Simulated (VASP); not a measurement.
GaP, 4 atoms in the cell. The structure is orthorhombic, space group Cmcm (No. 63). Conventional cell: a = 3.944 Å, b = 10.405 Å, c = 3.917 Å, α = 90.00°, β = 90.00°, γ = 90.00°. Ga (site symmetry m2m) has 7 P at 2.84 to 3.16 Å and 6 Ga at 3.52 to 3.61 Å within 3.7 Å. Within 3.0 Å of P (site symmetry m2m) lie 2 P at 2.22 Å and 6 Ga at 2.84 to 2.95 Å. 

| Quantity | Value |
| --- | --- |
| Program | VASP 6.6.1 |
| Task | single point |
| Functional | r2SCAN |
| Potentials or basis | VASP PAW PBE potentials, release 64 (Ga_d, P) |
| Cutoff | 520 eV |
| k mesh | 6 × 6 × 6 |
| Occupations | gaussian, width 0.1 eV |
| Spin | no spin polarisation |
| Dipole correction | no |
| Further INCAR settings | ALGO = Normal; EDIFF = 1e-07; NBANDS = 26 |

Potentials or basis: VASP PAW PBE potentials, release 64 (Ga_d, P).

The run is started by

```sh
$ cat potpaw_PBE.64/Ga_d/POTCAR potpaw_PBE.64/P/POTCAR > POTCAR
$ cp INCAR.step1 INCAR
$ mpirun -np 1 vasp_std > vasp.out
$ cp INCAR.step2 INCAR
$ mpirun -np 1 vasp_std > vasp.out
```

Hardware: 1 thread of AMD EPYC 7R43 64-Core Processor (Zen 3), on a shared host.

How long does it take, and how much memory?

It took 10 min on 1 thread of AMD EPYC 7R43 64-Core Processor (Zen 3) (shared host), peak memory 0.24 GiB. Counts: k points 52.
